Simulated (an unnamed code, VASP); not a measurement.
# Ru8N in VASP and in the unnamed code

```xyz
18
Lattice="5.3952 0.0000 0.0000 -2.6976 4.6724 0.0000 0.0000 0.0000 25.0383" Properties=species:S:1:pos:R:3 pbc="T T T"
Ru    1.3488    0.7787    4.0000
Ru    0.0000    3.1149    4.0000
Ru    4.0464    0.7787    4.0000
Ru    2.6976    3.1149    4.0000
Ru    0.0000    1.5575    6.1329
Ru   -1.3488    3.8936    6.1329
Ru    2.6976    1.5575    6.1329
Ru    1.3488    3.8936    6.1329
Ru    1.3488    0.7787    8.2619
Ru    0.0000    3.1149    8.2619
Ru    4.0464    0.7787    8.2619
Ru    2.6976    3.1149    8.2619
Ru    0.0000    1.5575   10.3383
Ru   -1.3488    3.8936   10.3383
Ru    2.6976    1.5575   10.3383
Ru    1.3488    3.8936   10.3383
N    -0.6744    2.7255   13.3383
N    -0.6744    2.7255   14.4383
```

Alike in both runs: task single point; functional PBE; dispersion D3(BJ); k mesh 6 × 6 × 1; occupations gaussian, width 0.1 eV; no spin polarisation.

```csv
,VASP,unnamed code
version,VASP 6.6.1,unnamed code
potentials or method,"VASP PAW PBE potentials, release 64 (Ru_pv, N)","scalar-relativistic, plane waves, PAW"
plane-wave cutoff (eV),520,420
valence electrons in the cell,234,266
```

|  | VASP | unnamed code | unnamed code less VASP |
| --- | --- | --- | --- |
| gap on the k mesh at the Fermi level (eV) | none | none | - |
| rms of the force components (eV/Å) | 0.473 | 0.221 | -0.2527 |

Atom by atom the forces differ by 0.345 eV/Å (rms over components). A gap of «none» marks a metal or a gap that the smearing closes. One of these differences is far larger than is usual between the two programs; its cause wasn't traced. VASP's potentials hold 234 valence electrons a cell and the unnamed code's 266, so a difference there can come from the potentials and not from the codes.

Noted on VASP's run: the standard files for N, O and F lose accuracy on very short bonds.

Time and hardware:

- unnamed code: 44 s of wall time on 4 threads of an Arm Neoverse V1, started by `dft run input.yaml --threads 4 --pin off --max-ram 12288MiB --backend cpu --events-out ev --progress --plain --runs-dir out`.

Each time is that of a single run on a shared host, so it is rough. A time includes anything else that the run computed. The unnamed code was a development build. These times show the scale of the cost.
